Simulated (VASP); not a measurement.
# TaC in VASP: further runs, part 2 of 2

VASP 6.6.1.

## (3) Relaxation of the atoms, PBE

Input file INCAR:

```
  PREC = Accurate
  ENCUT = 520
  EDIFF = 1E-6
  ISMEAR = 1
  SIGMA = 0.1
  LREAL = F
  LASPH = T
  NELM = 100
  ALGO = Normal
  ISIF = 2
  LWAVE = F
  LCHARG = F
  LDIPOL = T
  IDIPOL = 3
  DIPOL = 0.5 0.5 0.360
  GGA = PE
  IBRION = 2
  NSW = 80
  EDIFFG = -0.02
```

Input file KPOINTS:

```
Automatic mesh
0
Gamma
  10 10 1
```

Input file POSCAR:

```
TaC
1.0
    3.1646185137      0.0000000000      0.0000000000
    0.0000000000      3.1646185137      0.0000000000
    0.0000000000      0.0000000000     25.8578461265
Ta C
4 4
Selective dynamics
Direct
    0.0000000000      0.0000000000      0.2320378879  F F F
    0.5000000000      0.5000000000      0.3164455232  T T T
    0.0000000000      0.0000000000      0.4028829533  T T T
    0.5000000000      0.5000000000      0.4909162286  T T T
    0.5000000000      0.5000000000      0.2320378879  F F F
    0.0000000000      0.0000000000      0.3145144978  T T T
    0.5000000000      0.5000000000      0.4034780054  T T T
    0.0000000000      0.0000000000      0.4861306941  T T T
```

Potentials or basis: VASP PAW PBE potentials, release 64 (Ta_pv, C).

Started as:

```sh
$ cat potpaw_PBE.64/Ta_pv/POTCAR potpaw_PBE.64/C/POTCAR > POTCAR
$ mpirun -np 1 vasp_std > vasp.out
```

OUTCAR:

```text
PREC = Accurate
   ENCUT = 520
   EDIFF = 1E-6
   ISMEAR = 1
   LREAL = F
   LASPH = T
   NELM = 100
   ISIF = 2
   GGA = PE
   IBRION = 2
   NSW = 80
   EDIFFG = -0.02

 ion  position               nearest neighbor table
   1  0.000  0.000  0.232-   6 2.13   5 2.24   5 2.24   5 2.24   5 2.24   2 3.13   2 3.13   2 3.13
                             2 3.13
   2  0.500  0.500  0.316-   5 2.18   6 2.24   6 2.24   6 2.24   6 2.24   7 2.25   1 3.13   1 3.13
                             1 3.13   1 3.13   3 3.16   3 3.16   3 3.16   3 3.16
   3  0.000  0.000  0.403-   8 2.15   7 2.24   7 2.24   7 2.24   7 2.24   6 2.29   2 3.16   2 3.16
                             2 3.16   2 3.16   4 3.19   4 3.19   4 3.19   4 3.19
   4  0.500  0.500  0.491-   8 2.24   8 2.24   8 2.24   8 2.24   7 2.26   3 3.19   3 3.19   3 3.19
                             3 3.19
   5  0.500  0.500  0.232-   2 2.18   1 2.24   1 2.24   1 2.24   1 2.24
[... 443 lines left out ...]
 cond. band min:       0.7322165811   @ k =   0.0000   0.0000   0.0000
 fundamental gap:      0.0369448635
 Fermi energy:         0.7242865840

 k-point     1 :       0.0000    0.0000    0.0000
  band No.  band energies     occupation
      1     -35.0516      2.00000
      2     -34.9077      2.00000
      3     -34.6874      2.00000
      4     -34.6574      2.00000
      5     -34.6574      2.00000
      6     -34.5459      2.00000
[... 808 lines left out ...]
     35       3.3281      0.00000
     36       3.5780      0.00000

------------------------ aborting loop because EDIFF is reached ----------------------------------------

 vacuum level on the upper side and lower side of the slab       (xc-potential included)         0.177        -0.253

  FORCE on cell =-STRESS in cart. coord.  units (eV):
  Direction    XX          YY          ZZ          XY          YZ          ZX
  --------------------------------------------------------------------------------------
  -------------------------------------------------------------------------------------
  Total       -3.4588763     -3.4588763     -0.0004390      0.0000000     -0.0000000      0.0000000
  in kB      -21.3998403    -21.3998403     -0.0027162      0.0000000     -0.0000000      0.0000000
  external PRESSURE =     -14.2674656 kB  Pullay stress =       0.0000000 kB
[... 23 lines left out ...]
  FREE ENERGIE OF THE ION-ELECTRON SYSTEM (eV)
  ---------------------------------------------------
  free  energy   TOTEN  =       -86.7089120148 eV

  energy  without entropy=      -86.7072244758  energy(sigma->0) =      -86.70834950

 reached required accuracy - stopping structural energy minimisation

 vacuum level on the upper side and lower side of the slab         4.224         3.778
```

OSZICAR:

```text
N       E                     dE             d eps       ncg     rms          rms(c)
DAV:   1     0.487615623061E+03    0.48762E+03   -0.32676E+04  1864   0.145E+03
DAV:   2    -0.626264028559E+02   -0.55024E+03   -0.54048E+03  1808   0.374E+02
[... 156 lines left out ...]
       N       E                     dE             d eps       ncg     rms          rms(c)
DAV:   1    -0.867086138596E+02    0.20897E-03   -0.48766E-02  1512   0.144E+00    0.422E-02
DAV:   2    -0.867089584172E+02   -0.34456E-03   -0.37644E-03  1620   0.390E-01    0.335E-02
DAV:   3    -0.867089642809E+02   -0.58637E-05   -0.12753E-03  2012   0.244E-01    0.305E-02
DAV:   4    -0.867089101638E+02    0.54117E-04   -0.34206E-04  2056   0.136E-01    0.120E-02
DAV:   5    -0.867089126074E+02   -0.24436E-05   -0.32204E-05  1988   0.379E-02    0.652E-03
DAV:   6    -0.867089120148E+02    0.59259E-06   -0.63996E-06  1776   0.225E-02
  15 F= -.86708912E+02 E0= -.86708350E+02  d E =-.886756E-04
```

CONTCAR:

```text
TaC
   1.00000000000000
     3.1646185136999998    0.0000000000000000    0.0000000000000000
     0.0000000000000000    3.1646185136999998    0.0000000000000000
     0.0000000000000000    0.0000000000000000   25.8578461265000001
  Ta              C
     4     4
Selective dynamics
Direct
     0.0000000000000000    0.0000000000000000    0.2320378878999989   F   F   F
     0.5000000000000000    0.5000000000000000    0.3184141959339330   T   T   T
     0.0000000000000000    0.0000000000000000    0.3990761366501296   T   T   T
     0.5000000000000000    0.5000000000000000    0.4832074878292806   T   T   T
     0.5000000000000000    0.5000000000000000    0.2320378878999989   F   F   F
     0.0000000000000000    0.0000000000000000    0.3121630051593547   T   T   T
     0.5000000000000000    0.5000000000000000    0.4040503015334159   T   T   T
     0.0000000000000000    0.0000000000000000    0.4904759849484120   T   T   T

  0.00000000E+00  0.00000000E+00  0.00000000E+00
  0.00000000E+00  0.00000000E+00  0.00000000E+00
  0.00000000E+00  0.00000000E+00  0.00000000E+00
  0.00000000E+00  0.00000000E+00  0.00000000E+00
  0.00000000E+00  0.00000000E+00  0.00000000E+00
  0.00000000E+00  0.00000000E+00  0.00000000E+00
  0.00000000E+00  0.00000000E+00  0.00000000E+00
  0.00000000E+00  0.00000000E+00  0.00000000E+00
```

It took 18 min on 1 thread of Intel Xeon 6975P-C (Granite Rapids), shared host; peak memory 0.44 GiB.

What came out:

| Item | Value |
| --- | --- |
| Free energy | -86.7089 eV |
| Energy gained by relaxing | 68.5 meV/atom |
| Ionic steps | 15 |
| Band gap on the k mesh | zero (bands 30 and 31 overlap by 1.90 eV) |

Step by step:
```csv
step,energy change (eV),largest force on free atoms (eV/Å),pressure (GPa)
1,0.0000,3.0505,-2.59
2,-0.4730,0.8365,-1.95
3,-0.4794,0.9171,-1.80
4,-0.5396,0.3193,-1.88
5,-0.5396,0.3161,-1.88
6,-0.5435,0.1036,-1.87
7,-0.5436,0.1434,-1.87
8,-0.5447,0.0934,-1.77
9,-0.5447,0.1219,-1.75
10,-0.5456,0.1100,-1.70
11,-0.5466,0.0959,-1.57
12,-0.5473,0.0458,-1.51
13,-0.5475,0.0382,-1.46
14,-0.5475,0.0430,-1.45
15,-0.5476,0.0116,-1.43
```

Final structure:
```yaml
crystal:
  lattice:
    - [3.16462, 0.00000, 0.00000]
    - [0.00000, 3.16462, 0.00000]
    - [0.00000, 0.00000, 25.85785]
  atoms:
    - { symbol: Ta, position: [0.00000, 0.00000, 0.23204] }
    - { symbol: Ta, position: [0.50000, 0.50000, 0.31841] }
    - { symbol: Ta, position: [0.00000, 0.00000, 0.39908] }
    - { symbol: Ta, position: [0.50000, 0.50000, 0.48321] }
    - { symbol: C, position: [0.50000, 0.50000, 0.23204] }
    - { symbol: C, position: [0.00000, 0.00000, 0.31216] }
    - { symbol: C, position: [0.50000, 0.50000, 0.40405] }
    - { symbol: C, position: [0.00000, 0.00000, 0.49048] }
```

Levels at points of the mesh, in eV from the Fermi level:
```csv
k point,band 27,band 28,band 29,band 30,band 31,band 32,band 33,band 34
"(0.00, 0.00, 0.00)",-2.37,-1.64,-1.64,-1.49,-0.57,-0.57,0.01,0.01
"(0.50, 0.00, 0.00)",-4.32,-4.14,0.56,0.70,1.30,1.36,2.35,2.48
"(0.50, 0.50, 0.00)",-2.29,-2.29,-1.91,-1.64,0.30,0.30,1.97,1.97
```

Caveat: spin-orbit coupling is left out, which moves the levels of the heavy elements.
